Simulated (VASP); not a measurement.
Runs of VASP 6.6.1 on BP. The structure is that of space group F-43m (No. 216), or close to it. The cells are those of the table. 

| task | cell | k mesh | smearing | gap on the mesh (eV) | pressure (GPa) |
| --- | --- | --- | --- | --- | --- |
| single point | a = 3.141 Å, angles 60.0°, 2 atoms | 6 × 6 × 6 | gaussian 0.01 eV | 1.09 | 10.1 |
| relaxation of cell and atoms | relaxed to 10 GPa from a = 3.210 Å, angles 60.0°, 2 atoms | 6 × 6 × 6 | gaussian 0.01 eV | 1.09 | 10.0 |
| single point | a = 3.141 Å, angles 60.0°, 2 atoms | 6 × 6 × 6 | gaussian 0.05 eV | 0.48 | (a) |
| single point | a = 3.141 Å, angles 60.0°, 2 atoms | 8 × 8 × 8 | gaussian 0.01 eV | 1.09 | 10.0 |

Alike in all rows: level PBEsol; potentials or basis VASP PAW PBE potentials, release 64 (B, P); no spin polarisation; cutoff (eV) 500.

Fill in the values left out.

(a) 10.6.

Caveats: the PAW data sets were made with another functional, which shifts forces and pressure a little; the cell is relaxed towards a set pressure, so the enthalpy falls and the energy may rise (some runs).

A k mesh can miss the band edges.

Wall-clock times with 2 atoms in the input: PBEsol single point (3 runs), 4.1 to 8.4 s each; PBEsol cell relaxation, 14 s. They ran on one MPI rank of Intel Xeon Platinum 8375C (Ice Lake). Launch command: `mpirun -np 1 vasp_std > vasp.out`. Each time covers all that its run computed. The hosts were shared with other jobs, which can slow a run.
